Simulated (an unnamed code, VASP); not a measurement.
## KF: VASP beside the unnamed code

```
CELL_PARAMETERS angstrom
0.00000 2.65402 2.65402
2.65402 0.00000 2.65402
2.65402 2.65402 0.00000
ATOMIC_POSITIONS crystal
K 0.00000 0.00000 0.00000
F 0.50000 0.50000 0.50000
```

Alike in both runs: task single point; functional PBE; k mesh 8 × 8 × 8; occupations gaussian, width 0.02 eV; no spin polarisation.

|  | VASP | unnamed code |
| --- | --- | --- |
| version | VASP 6.6.1 | unnamed code |
| potentials or method | VASP PAW PBE potentials, release 64 (K_sv, F) | scalar-relativistic, plane waves, PAW |
| plane-wave cutoff (eV) | 600 | 420 |
| valence electrons in the cell | 16 | 16 |

The unnamed code gave:

```
gap on the k mesh at the Fermi level (eV) : 6.29
least direct gap on the mesh (eV)         : 6.29
pressure (GPa)                            : 2.1
```

**Question.** What did VASP give for the same quantities?

**Answer.** gap on the k mesh at the Fermi level (eV): 6.27; least direct gap on the mesh (eV): 6.27; pressure (GPa): 2.2.

Cost of the runs:

- unnamed code: 0.52 s of wall time on 1 thread of an Intel Xeon 6975P-C (Granite Rapids), started by `dft run input.yaml --threads 1 --pin off --max-ram 2560MiB --backend cpu --events-out ev --progress --plain --runs-dir out`.

Each time is that of a single run on a shared host, so it is rough. A run may also have computed things that aren't shown. The unnamed code was a development build.
